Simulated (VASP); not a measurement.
PbO2, 3 atoms in the cell. The typed cell holds 3 atoms: a = 3.821 Å, b = 3.821 Å, c = 3.821 Å, α = 60.00°, β = 60.00°, γ = 60.00°.  This cell differs from its parent crystal: one atom moved.

```yaml
Program: VASP 6.6.1
Task: single point
Functional: PBEsol
Potentials_or_basis: VASP PAW PBE potentials, release 64 (Pb_d, O)
Cutoff: 520 eV
k_mesh: 12 × 12 × 12
Occupations: gaussian, width 0.1 eV
Spin: no spin polarisation
Dipole_correction: no
Further_INCAR_settings: ALGO = Normal; EDIFF = 1e-07; NBANDS = 20
```

Potentials or basis: VASP PAW PBE potentials, release 64 (Pb_d, O).

Run with:

```sh
$ cat potpaw_PBE.64/Pb_d/POTCAR potpaw_PBE.64/O/POTCAR > POTCAR
$ mpirun -np 1 vasp_std > vasp.out
```

Hardware: 1 thread of Intel(R) Xeon(R) 6975P-C (Granite Rapids) (shared host).

Estimate the wall time of this run.

Run time: 4.2 min on 1 thread of Intel(R) Xeon(R) 6975P-C (Granite Rapids) (shared host), peak memory 0.65 GiB. Counts: scf iterations 15, k points 868.
